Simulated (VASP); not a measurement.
# Al (Fm-3m) in VASP: notebook

The runs below take Al through single point, with r2SCAN+rVV10.

Program: VASP 6.6.1. These are calculated values, not measurements. Logs are shortened: lines on timing, memory, paths and dates and some standing lists are left out, and cuts for length are marked.

**1. The cell of the first run**

It takes space group Fm-3m (No. 225, cubic). The conventional cell has a = 4.020 Å, b = 4.020 Å, c = 4.020 Å, α = 90.00°, β = 90.00°, γ = 90.00°. Al (site symmetry m-3m) has 12 Al at 2.84 Å within 3.7 Å.

**2. Single point, r2SCAN+rVV10**

POSCAR reads:

```
Al
1.0
    0.0000000000      2.0100000000      2.0100000000
    2.0100000000      0.0000000000      2.0100000000
    2.0100000000      2.0100000000      0.0000000000
Al
1
Direct
    0.0000000000      0.0000000000      0.0000000000
```

INCAR.step1 reads:

```
SYSTEM = Al
ALGO = Normal
EDIFF = 1E-5
ENCUT = 550
GGA = PE
GGA_COMPAT = .False.
ISMEAR = 0
LASPH = .True.
LCHARG = .False.
LREAL = .False.
LWAVE = .True.
NBANDS = 8
NELM = 120
PREC = Accurate
SIGMA = 0.1
```

INCAR.step2 reads:

```
SYSTEM = Al
ALGO = Normal
BPARAM = 11.95
CPARAM = 0.0093
EDIFF = 1E-6
ENCUT = 550
GGA_COMPAT = .False.
ISIF = 2
ISMEAR = 0
ISTART = 1
IVDW_NL = 2
LASPH = .True.
LCHARG = .True.
LELF = .True.
LMIXTAU = .True.
LREAL = .False.
LUSE_VDW = .True.
LVHAR = .True.
LWAVE = .False.
METAGGA = R2SCAN
NBANDS = 8
NELM = 120
PREC = Accurate
SIGMA = 0.1
```

KPOINTS reads:

```
k-points
0
Gamma
  8 8 8
  0 0 0
```

Potentials or basis: VASP PAW PBE potentials, release 64 (Al).

Launch:

```
$ cat potpaw_PBE.64/Al/POTCAR > POTCAR
$ cp INCAR.step1 INCAR
$ mpirun -np 1 vasp_std > vasp.out
$ cp INCAR.step2 INCAR
$ mpirun -np 1 vasp_std > vasp.out
```

OUTCAR:

```text
SYSTEM = Al
   BPARAM = 11.95
   EDIFF = 1E-6
   ENCUT = 550
   ISIF = 2
   ISMEAR = 0
   ISTART = 1
   IVDW_NL = 2
   LASPH = .True.
   LREAL = .False.
   METAGGA = R2SCAN
   NELM = 120
   PREC = Accurate

 ion  position               nearest neighbor table
   1  0.000  0.000  0.000-

  LATTYP: Found a face centered cubic cell.
 ALAT       =     4.0200000000

  Lattice vectors:

 A1 = (   0.0000000000,   2.0100000000,   2.0100000000)
 A2 = (   2.0100000000,   0.0000000000,   2.0100000000)
 A3 = (   2.0100000000,   2.0100000000,   0.0000000000)

Analysis of symmetry for initial positions (statically):
=====================================================================
 Subroutine PRICEL returns:
 Original cell was already a primitive cell.

 Routine SETGRP: Setting up the symmetry group for a
 face centered cubic supercell.

 Subroutine GETGRP returns: Found 48 space group operations
 (whereof 48 operations were pure point group operations)
 out of a pool of 48 trial point group operations.

The static configuration has the point symmetry O_h .

Analysis of symmetry for dynamics (positions and initial velocities):
=====================================================================
 Subroutine PRICEL returns:
 Original cell was already a primitive cell.

 Routine SETGRP: Setting up the symmetry group for a
 face centered cubic supercell.

 Subroutine GETGRP returns: Found 48 space group operations
 (whereof 48 operations were pure point group operations)
 out of a pool of 48 trial point group operations.

The dynamic configuration has the point symmetry O_h .

 Subroutine INISYM returns: Found 48 space group operations
 (whereof 48 operations are pure point group operations),
 and found     1 'primitive' translations

----------------------------------------------------------------------------------------

                                     Primitive cell

  volume of cell :      16.2412

  direct lattice vectors                    reciprocal lattice vectors
     0.000000000  2.010000000  2.010000000    -0.248756219  0.248756219  0.248756219
     2.010000000  0.000000000  2.010000000     0.248756219 -0.248756219  0.248756219
     2.010000000  2.010000000  0.000000000     0.248756219  0.248756219 -0.248756219

  length of vectors
     2.842569260  2.842569260  2.842569260     0.430858410  0.430858410  0.430858410

[... 79 lines left out ...]
   LREAL  =      F    real-space projection
   EDIFFG = 0.1E-04   stopping-criterion for IOM
   NSW    =      0    number of steps for IOM
   IBRION =     -1    ionic relax: 0-MD 1-quasi-New 2-CG
   NFREE  =      0    steps in history (QN), initial steepest desc. (CG)
   ISIF   =      2    stress and relaxation
   ISYM   =      2    0-nonsym 1-usesym 2-fastsym
   POTIM  = 0.5000    time-step for ionic-motion
   TEBEG  =    0.0;   TEEND  =   0.0 temperature during run
   PSTRESS=    0.0 pullay stress
   NELECT =       3.0000    total number of electrons
   NUPDOWN=      -1.0000    fix difference up-down
   EMIN   =  10.00;   EMAX   =-10.00  energy-range for DOS
   EFERMI =   0.00;   METHOD = LEGACY
   ISMEAR =     0;   SIGMA  =   0.10  broadening in eV -4-tet -1-fermi 0-gaus
   EFERMI_NEDOS =   21; number of points for ismear=-14 and -15
   IALGO  =     38    algorithm
   IMIX   =      4    mixing-type and parameters
     AMIX     =   0.40;   BMIX     =  1.00
     AMIX_MAG =   1.60;   BMIX_MAG =  1.00
  volume/ion in A,a.u.               =      16.24       109.60
  Fermi-wavevector in a.u.,A,eV,Ry     =   0.932343  1.761873 11.827055  0.869264
  Thomas-Fermi vector in A             =   2.058931
   LORBIT       =      0    0 simple, 1 ext, 2 COOP (PROOUT), +10 PAW based schemes
   METAGGA = R2SCAN    functional components
   LHFCALC =     F    Hartree Fock is set to
   AEXX    =    0.0000 exact exchange contribution
   IVDW_NL    =     2    kernel type
   BPARAM     =11.9500
   IVDW    =     0    specifies the selected vdW correction
   LEPSILON=     F    determine dielectric tensor
   LRPA    =     F    only Hartree local field effects (RPA)
 non-spin polarized calculation
 Gauss-broadening in eV      SIGMA  =   0.10
  energy-cutoff  :      550.00
  volume of cell :       16.24
 maximum number of plane-waves:       531
 NGX is ok and might be reduce to    24

 number of electron       3.0000000 magnetization

 Free energy of the ion-electron system (eV)
  ---------------------------------------------------
  ext. energy  EPLUGINS =         0.00000000
  ---------------------------------------------------
  free energy    TOTEN  =        -6.66228090 eV

  energy without entropy =       -6.65997723  energy(sigma->0) =       -6.66112906

 E-fermi :   8.2060     XC(G=0): -10.9714

 val. band max:        8.1796892608   @ k =  -0.2500   0.5000   0.2500
 cond. band min:       8.3128996683   @ k =   0.5000   0.2500   0.1250
 fundamental gap:      0.1332104075
 Fermi energy:         8.2059671072

 k-point     1 :       0.0000    0.0000    0.0000
  band No.  band energies     occupation
      1      -3.7770      2.00000
      2      21.5874      0.00000
      3      21.5874      0.00000
      4      21.5874      0.00000
      5      23.6117      0.00000
      6      23.6117      0.00000
      7      23.6117      0.00000
      8      25.6557      0.00000
[... 243 lines left out ...]
 k-point    24 :      -0.3750    0.2500    0.1250
  band No.  band energies     occupation
      1       4.2413      2.00000
      2       4.7712      2.00000
      3      13.4153      0.00000
      4      14.2378      0.00000
      5      22.5569      0.00000
      6      22.9034      0.00000
      7      30.1005      0.00000
      8      30.3305      0.00000

 [... further k-points ...]

------------------------ aborting loop because EDIFF is reached ----------------------------------------

  FORCE on cell =-STRESS in cart. coord.  units (eV):
  Direction    XX          YY          ZZ          XY          YZ          ZX
  --------------------------------------------------------------------------------------
  -------------------------------------------------------------------------------------
  Total       -0.2074631     -0.2074631     -0.2074631     -0.0000000     -0.0000000      0.0000000
  in kB      -20.4660108    -20.4660108    -20.4660108     -0.0000000     -0.0000000      0.0000000
  external PRESSURE =     -20.4660108 kB  Pullay stress =       0.0000000 kB

 VOLUME and BASIS-vectors are now :
 -----------------------------------------------------------------------------
  energy-cutoff  :      550.00
  volume of cell :       16.24
      direct lattice vectors                 reciprocal lattice vectors
     0.000000000  2.010000000  2.010000000    -0.248756219  0.248756219  0.248756219
     2.010000000  0.000000000  2.010000000     0.248756219 -0.248756219  0.248756219
     2.010000000  2.010000000  0.000000000     0.248756219  0.248756219 -0.248756219

 POSITION                                       TOTAL-FORCE (eV/Angst)
 -----------------------------------------------------------------------------------
      0.00000      0.00000      0.00000         0.000000     -0.000000      0.000000
 -----------------------------------------------------------------------------------
    total drift:                                0.000000     -0.000000     -0.000000

  FREE ENERGIE OF THE ION-ELECTRON SYSTEM (eV)
  ---------------------------------------------------
  free  energy   TOTEN  =        -6.6622808958 eV

  energy  without entropy=       -6.6599772340  energy(sigma->0) =       -6.66112906
```

OUTCAR.step1:

```text
SYSTEM = Al
   EDIFF = 1E-5
   ENCUT = 550
   GGA = PE
   ISMEAR = 0
   LASPH = .True.
[... 482 lines left out ...]
 -----------------------------------------------------------------------------------
      0.00000      0.00000      0.00000         0.000000      0.000000      0.000000
 -----------------------------------------------------------------------------------
    total drift:                                0.000000     -0.000000     -0.000000

  FREE ENERGIE OF THE ION-ELECTRON SYSTEM (eV)
  ---------------------------------------------------
  free  energy   TOTEN  =        -3.7404587120 eV

  energy  without entropy=       -3.7373103922  energy(sigma->0) =       -3.73888455
```

Run time: 40 s. Hardware: 1 thread of Intel Xeon 8481C, shared host; peak memory 0.21 GiB.

Results:

| Quantity | Value |
| --- | --- |
| Free energy | -6.6623 eV |
| Pressure | -2.0 GPa |
| Band gap on the k mesh | zero (an odd number of electrons rules out a gap without spin polarisation) |

Caveat: the PAW data sets were made with another functional, which shifts forces and pressure a little.

**3. Single point, r2SCAN+rVV10**

This run uses another cell than the first one, of 15.83 Å³/atom.

POSCAR reads:

```
Al
1.0
    0.0000000000      1.9930568684      1.9930568684
    1.9930568684      0.0000000000      1.9930568684
    1.9930568684      1.9930568684      0.0000000000
Al
1
Direct
    0.0000000000      0.0000000000      0.0000000000
```

INCAR.step1 reads:

```
SYSTEM = Al
ALGO = Normal
EDIFF = 1E-5
ENCUT = 550
GGA = PE
GGA_COMPAT = .FALSE.
ISMEAR = 0
LASPH = .TRUE.
LCHARG = .FALSE.
LREAL = .FALSE.
LWAVE = .TRUE.
NBANDS = 8
NELM = 120
PREC = Accurate
SIGMA = 0.1
```

INCAR.step2 reads:

```
SYSTEM = Al
ALGO = Normal
BPARAM = 11.95
CPARAM = 0.0093
EDIFF = 1E-6
ENCUT = 550
GGA_COMPAT = .FALSE.
ISIF = 2
ISMEAR = 0
ISTART = 1
IVDW_NL = 2
LASPH = .TRUE.
LCHARG = .TRUE.
LELF = .TRUE.
LMIXTAU = .TRUE.
LREAL = .FALSE.
LUSE_VDW = .TRUE.
LVHAR = .TRUE.
LWAVE = .FALSE.
METAGGA = R2SCAN
NBANDS = 8
NELM = 120
PREC = Accurate
SIGMA = 0.1
```

KPOINTS reads:

```
k-points
0
G
  18 18 18
  0 0 0
```

Potentials or basis: VASP PAW PBE potentials, release 64 (Al).

Launch:

```
$ cat potpaw_PBE.64/Al/POTCAR > POTCAR
$ cp INCAR.step1 INCAR
$ mpirun -np 1 vasp_std > vasp.out
$ cp INCAR.step2 INCAR
$ mpirun -np 1 vasp_std > vasp.out
```

It took 88 s on 1 thread of Intel Xeon 8481C, shared host; peak memory 0.22 GiB.

It converged, with:

```
Free energy            : -6.6711 eV
Pressure               : -0.2 GPa
Band gap on the k mesh : zero (an odd number of electrons rules out a gap without spin polarisation)
```

Levels at points of the mesh, in eV from the Fermi level:
| k point | band 1 | band 2 | band 3 | band 4 | band 5 | band 6 |
| --- | --- | --- | --- | --- | --- | --- |
| (0.00, 0.00, 0.00) | -12.14 | 13.55 | 13.55 | 13.55 | 15.79 | 15.79 |
| (0.50, 0.00, 0.00) | -5.17 | -4.59 | 12.27 | 12.27 | 12.78 | 12.78 |
| (0.50, 0.50, 0.00) | -3.26 | -1.68 | 5.47 | 6.20 | 6.20 | 10.33 |

Caveat: the PAW data sets were made with another functional, which shifts forces and pressure a little.

The gap in the log of VASP goes by the Fermi energy; the results here count the filled bands.